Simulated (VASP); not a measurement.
# Hf (Fm-3m) in VASP: notebook

Aim: see how the results for Hf move with the level of theory and the settings. Levels: RPBE+D3(BJ), PBEsol, LDA, BLYP. Tasks: density of states, vibrations by perturbation theory, elastic constants.

All numbers are computed with VASP 6.6.1; they aren't measurements. Logs are shortened: lines on timing, memory, paths and dates and some standing lists are left out, and cuts for length are marked.

**1. The cell of the first run**

It takes space group Fm-3m (No. 225, cubic). Conventional cell: a = 4.440 Å, b = 4.440 Å, c = 4.440 Å, α = 90.00°, β = 90.00°, γ = 90.00°. Within 4.1 Å of Hf (site symmetry m-3m) lie 12 Hf at 3.14 Å.

**2. Density of states, RPBE+D3(BJ)**

POSCAR

```
Hf
1.0
    0.0000000000      2.2200000000      2.2200000000
    2.2200000000      0.0000000000      2.2200000000
    2.2200000000      2.2200000000      0.0000000000
Hf
1
Direct
    0.0000000000      0.0000000000      0.0000000000
```

INCAR.step1

```
ALGO = Fast
EDIFF = 1E-6
ENCUT = 520
GGA = RP
ISIF = 2
ISMEAR = 1
IVDW = 12
LASPH = T
LCHARG = T
LMAXMIX = 4
LREAL = F
LWAVE = F
NBANDS = 11
NELM = 60
PREC = Accurate
SIGMA = 0.01
```

KPOINTS.step1

```
k-points
0
Gamma
  10 10 10
```

INCAR.step2

```
ALGO = Fast
EDIFF = 1E-6
ENCUT = 520
GGA = RP
ICHARG = 11
ISIF = 2
ISMEAR = -5
IVDW = 12
LASPH = T
LCHARG = F
LMAXMIX = 4
LORBIT = 10
LREAL = F
LWAVE = F
NBANDS = 11
NEDOS = 1001
NELM = 60
PREC = Accurate
SIGMA = 0.01
```

KPOINTS.step2

```
k-points
0
Gamma
  15 15 15
```

Potentials or basis: VASP PAW PBE potentials, release 64 (Hf_pv).

Started as:

```sh
$ cat potpaw_PBE.64/Hf_pv/POTCAR > POTCAR
$ cp INCAR.step1 INCAR
$ cp KPOINTS.step1 KPOINTS
$ mpirun -np 1 vasp_std > vasp.out
$ cp INCAR.step2 INCAR
$ cp KPOINTS.step2 KPOINTS
$ mpirun -np 1 vasp_std > vasp.out
```

OUTCAR:

```text
EDIFF = 1E-6
   ENCUT = 520
   GGA = RP
   ICHARG = 11
   ISIF = 2
   ISMEAR = -5
   IVDW = 12
   LASPH = T
   LORBIT = 10
   LREAL = F
   NELM = 60
   PREC = Accurate
 IVDW          = 12

 ion  position               nearest neighbor table
   1  0.000  0.000  0.000-

  LATTYP: Found a face centered cubic cell.
 ALAT       =     4.4400000000

  Lattice vectors:

 A1 = (   0.0000000000,   2.2200000000,   2.2200000000)
 A2 = (   2.2200000000,   0.0000000000,   2.2200000000)
 A3 = (   2.2200000000,   2.2200000000,   0.0000000000)

Analysis of symmetry for initial positions (statically):
=====================================================================
 Subroutine PRICEL returns:
 Original cell was already a primitive cell.

 Routine SETGRP: Setting up the symmetry group for a
 face centered cubic supercell.

 Subroutine GETGRP returns: Found 48 space group operations
 (whereof 48 operations were pure point group operations)
 out of a pool of 48 trial point group operations.

The static configuration has the point symmetry O_h .

Analysis of symmetry for dynamics (positions and initial velocities):
=====================================================================
 Subroutine PRICEL returns:
 Original cell was already a primitive cell.

 Routine SETGRP: Setting up the symmetry group for a
 face centered cubic supercell.

 Subroutine GETGRP returns: Found 48 space group operations
 (whereof 48 operations were pure point group operations)
 out of a pool of 48 trial point group operations.

The dynamic configuration has the point symmetry O_h .

 Subroutine INISYM returns: Found 48 space group operations
 (whereof 48 operations are pure point group operations),
 and found     1 'primitive' translations

----------------------------------------------------------------------------------------

                                     Primitive cell

  volume of cell :      21.8821

  direct lattice vectors                    reciprocal lattice vectors
     0.000000000  2.220000000  2.220000000    -0.225225225  0.225225225  0.225225225
     2.220000000  0.000000000  2.220000000     0.225225225 -0.225225225  0.225225225
     2.220000000  2.220000000  0.000000000     0.225225225  0.225225225 -0.225225225

  length of vectors
     3.139554108  3.139554108  3.139554108     0.390101533  0.390101533  0.390101533

  position of ions in fractional coordinates (direct lattice)
     0.000000000  0.000000000  0.000000000

  ion indices of the primitive-cell ions
   primitive index   ion index
                 1           1

----------------------------------------------------------------------------------------

 KPOINTS: k-points

Automatic generation of k-mesh.
 Grid dimensions read from file:
 generate k-points for:   15   15   15

 Generating k-lattice:

  Cartesian coordinates                     Fractional coordinates (reciprocal lattice)
    -0.015015015  0.015015015  0.015015015     0.066666667  0.000000000  0.000000000
     0.015015015 -0.015015015  0.015015015     0.000000000  0.066666667  0.000000000
     0.015015015  0.015015015 -0.015015015     0.000000000  0.000000000  0.066666667

  Length of vectors
     0.026006769  0.026006769  0.026006769

  Shift w.r.t. Gamma in fractional coordinates (k-lattice)
     0.000000000  0.000000000  0.000000000

 TETIRR: Found    484 inequivalent tetrahedra from    20250

 Subroutine IBZKPT returns following result:
 ===========================================

 Found    120 irreducible k-points:

 Following reciprocal coordinates:
            Coordinates               Weight
  0.000000  0.000000  0.000000      1.000000
  0.066667  0.000000  0.000000      8.000000
  0.133333  0.000000  0.000000      8.000000
  0.200000  0.000000  0.000000      8.000000
  0.266667  0.000000  0.000000      8.000000
  0.333333  0.000000  0.000000      8.000000
[... 16 lines left out ...]
  0.133333  0.133333  0.000000      6.000000
  0.200000  0.133333  0.000000     24.000000
 [... further k-points ...]
   k-points           NKPTS =    120   k-points in BZ     NKDIM =    120   number of bands    NBANDS=     11
   number of dos      NEDOS =   1001   number of ions     NIONS =      1
   total plane-waves  NPLWV =  13824
   dimension x,y,z NGX =    24 NGY =   24 NGZ =   24
   dimension x,y,z NGXF=    48 NGYF=   48 NGZF=   48
   ions per type =               1
   NGX,Y,Z   is equivalent  to a cutoff of  12.71, 12.71, 12.71 a.u.
   NGXF,Y,Z  is equivalent  to a cutoff of  25.42, 25.42, 25.42 a.u.
 SYSTEM =  unknown system
   PREC   = accura    normal or accurate (medium, high low for compatibility)
   ISTART =      0    job   : 0-new  1-cont  2-samecut
   ICHARG =     11    charge: 1-file 2-atom 10-const
   ISPIN  =      1    spin polarized calculation?
   LNONCOLLINEAR =      F non collinear calculations
   LSORBIT =      F    spin-orbit coupling
   LASPH  =      T    aspherical Exc in radial PAW
   ENCUT  =  520.0 eV  38.22 Ry    6.18 a.u.   5.84  5.84  5.84*2*pi/ulx,y,z
   NELM   =     60;   NELMIN=  2; NELMDL=  0     # of ELM steps
   EDIFF  = 0.1E-05   stopping-criterion for ELM
   LREAL  =      F    real-space projection
   EDIFFG = 0.1E-04   stopping-criterion for IOM
   NSW    =      0    number of steps for IOM
   IBRION =     -1    ionic relax: 0-MD 1-quasi-New 2-CG
   NFREE  =      0    steps in history (QN), initial steepest desc. (CG)
   ISIF   =      2    stress and relaxation
   ISYM   =      2    0-nonsym 1-usesym 2-fastsym
   POTIM  = 0.5000    time-step for ionic-motion
   TEBEG  =    0.0;   TEEND  =   0.0 temperature during run
   PSTRESS=    0.0 pullay stress
   NELECT =      10.0000    total number of electrons
   NUPDOWN=      -1.0000    fix difference up-down
   EMIN   =  10.00;   EMAX   =-10.00  energy-range for DOS
   EFERMI =   0.00;   METHOD = LEGACY
   ISMEAR =    -5;   SIGMA  =   0.01  broadening in eV -4-tet -1-fermi 0-gaus
   EFERMI_NEDOS =   21; number of points for ismear=-14 and -15
   IALGO  =     68    algorithm
   IMIX   =      4    mixing-type and parameters
     AMIX     =   0.40;   BMIX     =  1.00
     AMIX_MAG =   1.60;   BMIX_MAG =  1.00
  volume/ion in A,a.u.               =      21.88       147.67
  Fermi-wavevector in a.u.,A,eV,Ry     =   1.260991  2.382927 21.634588  1.590097
  Thomas-Fermi vector in A             =   2.394472
   LORBIT       =     10    0 simple, 1 ext, 2 COOP (PROOUT), +10 PAW based schemes
   GGA     = RP    functional components
   LHFCALC =     F    Hartree Fock is set to
   AEXX    =    0.0000 exact exchange contribution
   IVDW    =    12    specifies the selected vdW correction
   LEPSILON=     F    determine dielectric tensor
   LRPA    =     F    only Hartree local field effects (RPA)
 non-spin polarized calculation
 RMM-DIIS sequential band-by-band and
 Fermi weights with tetrahedron method with Bloechl corrections
  energy-cutoff  :      520.00
  volume of cell :       21.88
 maximum number of plane-waves:       609

 number of electron      10.0000000 magnetization

 Free energy of the ion-electron system (eV)
  ---------------------------------------------------
  ext. energy  EPLUGINS =         0.00000000
  ---------------------------------------------------
  free energy    TOTEN  =        -9.41379179 eV

  energy without entropy =       -9.41379179  energy(sigma->0) =       -9.41379179

 E-fermi :   5.0113     XC(G=0): -11.3216

 val. band max:        4.9961660154   @ k =   0.4000   0.0667   0.0000
 cond. band min:       4.9722632219   @ k =  -0.4000   0.3333   0.1333
 fundamental gap:     -0.0239027935
 Fermi energy:         5.0112785840

 k-point     1 :       0.0000    0.0000    0.0000
  band No.  band energies     occupation
      1     -24.9558      2.00000
      2     -24.9558      2.00000
      3     -24.9558      2.00000
      4      -2.2880      2.00000
      5       6.4435      0.00000
      6       6.4435      0.00000
      7       6.4435      0.00000
      8       9.3280      0.00000
      9       9.3280      0.00000
     10      16.3378      0.00000
     11      18.2380      0.00000

 k-point     2 :       0.0667    0.0000    0.0000
  band No.  band energies     occupation
      1     -24.9960      2.00000
      2     -24.9608      2.00000
      3     -24.9608      2.00000
      4      -2.1287      2.00000
      5       6.2770      0.00000
      6       6.5203      0.00000
      7       6.5203      0.00000
      8       9.2412      0.00000
      9       9.2412      0.00000
     10      16.6976      0.00000
     11      18.2376      0.00000

 k-point     3 :       0.1333    0.0000    0.0000
  band No.  band energies     occupation
      1     -25.1084      2.00000
      2     -24.9751      2.00000
      3     -24.9751      2.00000
      4      -1.6705      2.00000
      5       5.8676      0.00000
      6       6.7049      0.00000
      7       6.7049      0.00000
      8       9.0704      0.00000
      9       9.0704      0.00000
     10      17.5324      0.00000
     11      18.2358      0.00000

 k-point     4 :       0.2000    0.0000    0.0000
  band No.  band energies     occupation
      1     -25.2702      2.00000
      2     -24.9960      2.00000
      3     -24.9960      2.00000
      4      -0.9763      2.00000
      5       5.4017      0.00000
      6       6.8419      0.00000
      7       6.8419      0.00000
      8       9.0607      0.00000
      9       9.0607      0.00000
     10      17.1380      0.00000
     11      18.2668      0.00000
[... 239 lines left out ...]
 k-point    22 :      -0.0667    0.0667    0.0000
  band No.  band energies     occupation
      1     -25.0519      2.00000
      2     -24.9837      2.00000
      3     -24.9625      2.00000
      4      -1.8692      2.00000
      5       6.0198      0.00000
      6       6.6381      0.00000
      7       6.6496      0.00000
      8       8.9265      0.00000
      9       9.3164      0.00000
     10      17.2539      0.00000
     11      18.2471      0.00000

 k-point    23 :       0.1333    0.1333    0.0000
  band No.  band energies     occupation
      1     -25.1047      2.00000
      2     -25.0083      2.00000
      3     -25.0083      2.00000
      4      -1.4641      2.00000
      5       5.5574     -0.06017
      6       6.9409      0.00000
      7       6.9409      0.00000
      8       8.1786      0.00000
      9       9.6308      0.00000
     10      18.1288      0.00000
     11      18.2360      0.00000

 k-point    24 :       0.2000    0.1333    0.0000
  band No.  band energies     occupation
      1     -25.2100      2.00000
      2     -25.0350      2.00000
      3     -25.0279      2.00000
      4      -0.9437      2.00000
      5       5.1660      0.34911
      6       7.0539      0.00000
      7       7.1891      0.00000
      8       7.8931      0.00000
      9       9.7738      0.00000
     10      18.2341      0.00000
     11      18.9219      0.00000

 [... further k-points ...]

------------------------ aborting loop because EDIFF is reached ----------------------------------------

 Edisp (eV)   -3.56342

 E8    (eV) :    -2.7236

  FORCE on cell =-STRESS in cart. coord.  units (eV):
  Direction    XX          YY          ZZ          XY          YZ          ZX
  --------------------------------------------------------------------------------------
  -------------------------------------------------------------------------------------
  Total      -3.19073    -3.19073    -3.19073     0.00000     0.00000     0.00000
  in kB    -233.62099  -233.62099  -233.62099     0.00000     0.00000     0.00000
  external pressure =     -233.62 kB  Pullay stress =        0.00 kB

 VOLUME and BASIS-vectors are now :
 -----------------------------------------------------------------------------
  energy-cutoff  :      520.00
  volume of cell :       21.88
      direct lattice vectors                 reciprocal lattice vectors
     0.000000000  2.220000000  2.220000000    -0.225225225  0.225225225  0.225225225
     2.220000000  0.000000000  2.220000000     0.225225225 -0.225225225  0.225225225
     2.220000000  2.220000000  0.000000000     0.225225225  0.225225225 -0.225225225

 POSITION                                       TOTAL-FORCE (eV/Angst)
 -----------------------------------------------------------------------------------
      0.00000      0.00000      0.00000        -0.000000      0.000000     -0.000000
 -----------------------------------------------------------------------------------
    total drift:                                0.000000      0.000000      0.000000

  FREE ENERGIE OF THE ION-ELECTRON SYSTEM (eV)
  ---------------------------------------------------
  free  energy   TOTEN  =       -12.9772118144 eV

  energy  without entropy=      -12.9772118144  energy(sigma->0) =      -12.97721181

 total charge

# of ion       s       p       d       tot
------------------------------------------
    1        0.396   6.396   1.569   8.360
```

It took 20 s on 1 thread of Intel Xeon Platinum 8488C (Sapphire Rapids), shared host; peak memory 0.16 GiB.

Results:

```yaml
Valence_electrons_inside_the_program's_atomic_spheres: Hf 8.36
Dispersion_energy_per_atom: -3.563 eV
```

Caveat: the PAW data sets were made with another functional, which shifts forces and pressure a little; spin-orbit coupling is left out, which moves the levels of the heavy elements; pairwise dispersion overbinds metals, which lowers pressure and volume; tetrahedron occupations give inexact forces and stress in metals.

**3. Vibrations by perturbation theory, PBEsol**

INCAR

```
SYSTEM = Hf
ALGO = Fast
EDIFF = 1E-8
ENCUT = 520
GGA = PS
IBRION = 8
ISIF = 2
ISMEAR = -1
LASPH = .TRUE.
LCHARG = .TRUE.
LREAL = .FALSE.
LWAVE = .FALSE.
NELM = 60
NSW = 1
PREC = Accurate
SIGMA = 0.05
```

KPOINTS

```
k-points
0
G
  10 10 10
  0 0 0
```

POSCAR is that of step 2.

Potentials or basis: VASP PAW PBE potentials, release 64 (Hf_pv).

Started as:

```sh
$ cat potpaw_PBE.64/Hf_pv/POTCAR > POTCAR
$ mpirun -np 1 vasp_std > vasp.out
```

OUTCAR:

```text
SYSTEM = Hf
   EDIFF = 1E-8
   ENCUT = 520
   GGA = PS
   IBRION = 8
   ISIF = 2
   ISMEAR = -1
   LASPH = .TRUE.
   LREAL = .FALSE.
   NELM = 60
   NSW = 1
   PREC = Accurate

 ion  position               nearest neighbor table
   1  0.000  0.000  0.000-

  LATTYP: Found a face centered cubic cell.
 ALAT       =     4.4400000000

  Lattice vectors:

 A1 = (   0.0000000000,   2.2200000000,   2.2200000000)
 A2 = (   2.2200000000,   0.0000000000,   2.2200000000)
[... 526 lines left out ...]
  x     0.00000     0.00000     0.00000     0.00000     0.00000     0.00000
  y     0.00000     0.00000     0.00000     0.00000     0.00000     0.00000
  z     0.00000     0.00000     0.00000     0.00000     0.00000     0.00000

 SECOND DERIVATIVES (NOT SYMMETRIZED)
 ------------------------------------
               1X          1Y          1Z
  1X    -0.023225    0.000000    0.000000
  1Y     0.000000   -0.023225    0.000000
  1Z     0.000000    0.000000   -0.023225

 Eigenvectors and eigenvalues of the dynamical matrix
 ----------------------------------------------------

   1 f  =    0.178329 THz     1.120476 2PiTHz    5.948425 cm-1     0.737510 meV
             X         Y         Z           dx          dy          dz
      0.000000  0.000000  0.000000     1.000000    0.000000    0.000000

   2 f  =    0.178329 THz     1.120476 2PiTHz    5.948425 cm-1     0.737510 meV
             X         Y         Z           dx          dy          dz
      0.000000  0.000000  0.000000     0.000000    1.000000    0.000000

   3 f  =    0.178329 THz     1.120476 2PiTHz    5.948425 cm-1     0.737510 meV
             X         Y         Z           dx          dy          dz
      0.000000  0.000000  0.000000     0.000000    0.000000    1.000000

--------------------------------------------------------------------------------------------------------

 ELASTIC MODULI CONTR FROM IONIC RELAXATION (kBar)
 Direction    XX          YY          ZZ          XY          YZ          ZX
 --------------------------------------------------------------------------------
 XX           0.0000      0.0000      0.0000      0.0000      0.0000      0.0000
 YY           0.0000      0.0000      0.0000      0.0000      0.0000      0.0000
 ZZ           0.0000      0.0000      0.0000      0.0000      0.0000      0.0000
 XY           0.0000      0.0000      0.0000      0.0000      0.0000      0.0000
 YZ           0.0000      0.0000      0.0000      0.0000      0.0000      0.0000
 ZX           0.0000      0.0000      0.0000      0.0000      0.0000      0.0000
 --------------------------------------------------------------------------------
```

OSZICAR:

```text
N       E                     dE             d eps       ncg     rms          rms(c)
DAV:   1     0.582013306435E+01    0.58201E+01   -0.59958E+03   862   0.102E+03
DAV:   2    -0.104941014865E+02   -0.16314E+02   -0.15750E+02  1264   0.129E+02
DAV:   3    -0.107983421887E+02   -0.30424E+00   -0.29716E+00   997   0.130E+01
DAV:   4    -0.107999482707E+02   -0.16061E-02   -0.16055E-02  1071   0.972E-01
[... 33 lines left out ...]
RMM:  11    -0.202536799586E+00   -0.99231E-07   -0.12735E-06  3942   0.139E-04    0.848E-06
RMM:  12    -0.202536802144E+00   -0.25585E-08   -0.68537E-07  4082   0.120E-04    0.339E-06
RMM:  13    -0.202536810915E+00   -0.87710E-08   -0.36119E-07  3664   0.110E-04    0.904E-06
RMM:  14    -0.202536819253E+00   -0.83379E-08   -0.16991E-07  3380   0.106E-04    0.330E-06
RMM:  15    -0.202536818879E+00    0.37388E-09   -0.84325E-08  3079   0.104E-04    0.240E-06
 Linear response finished
```

It took 25 s on 1 thread of Intel Xeon Platinum 8559C (Emerald Rapids), shared host; peak memory 0.17 GiB.

Caveat: the cell wasn't relaxed at this level first, which shifts response properties; the PAW data sets were made with another functional, which shifts forces and pressure a little; spin-orbit coupling is left out, which moves the levels of the heavy elements.

**4. Elastic constants, PBEsol**

INCAR

```
  PREC = Accurate
  ENCUT = 600
  EDIFF = 1E-8
  ISMEAR = -1
  SIGMA = 0.05
  LREAL = F
  LASPH = T
  NELM = 100
  ALGO = Normal
  ISIF = 3
  LWAVE = F
  LCHARG = F
  GGA = PS
  NBANDS = 11
  IBRION = 6
  NFREE = 2
  POTIM = 0.015
  NSW = 1
```

KPOINTS

```
regular mesh
0
Gamma
  10 10 10
```

POSCAR is that of step 3.

Started as:

```sh
$ cat potpaw_PBE.64/Hf_pv/POTCAR > POTCAR
$ mpirun -np 1 vasp_std > vasp.out
```

It took 4.2 min on 1 thread of Intel Xeon Platinum 8559C (Emerald Rapids), shared host; peak memory 0.28 GiB.

Results (log left out):

* Elastic constants C11, C12, C44: 143, 85, 73 GPa
* Voigt bulk modulus: 105 GPa

Elastic tensor in Voigt notation (GPa, in the Cartesian axes of the cell as first typed):
```
143  85  85   0   0   0
 85 143  85   0   0   0
 85  85 143   0   0   0
  0   0   0  73   0   0
  0   0   0   0  73   0
  0   0   0   0   0  73
```

Clamped-ion elastic tensor (GPa):
```
143  85  85   0   0   0
 85 143  85   0   0   0
 85  85 143   0   0   0
  0   0   0  73   0   0
  0   0   0   0  73   0
  0   0   0   0   0  73
```

On the elastic constants: the cell is under a tension of 2.1 GPa (a pressure of −2.1 GPa), the mean of the first three numbers on the first "in kB" line of OUTCAR. That line isn't among those quoted here. VASP's IBRION = 6 tables leave the pressure out of the nine constants of the upper-left block (C11, C12, …, C33). This is a convention, and it matters only for a stressed cell: the moduli and the test of stability need the slopes of stress against strain, which include it. So 2.1 GPa was taken from those nine, and the others, such as C44, are unchanged. That makes C11 143 GPa in place of 145, and the Voigt bulk modulus 105 GPa in place of 107.

Caveat: the cell is under stress, which shifts elastic constants; the PAW data sets were made with another functional, which shifts forces and pressure a little; spin-orbit coupling is left out, which moves the levels of the heavy elements.

[end of part 1 of 2]
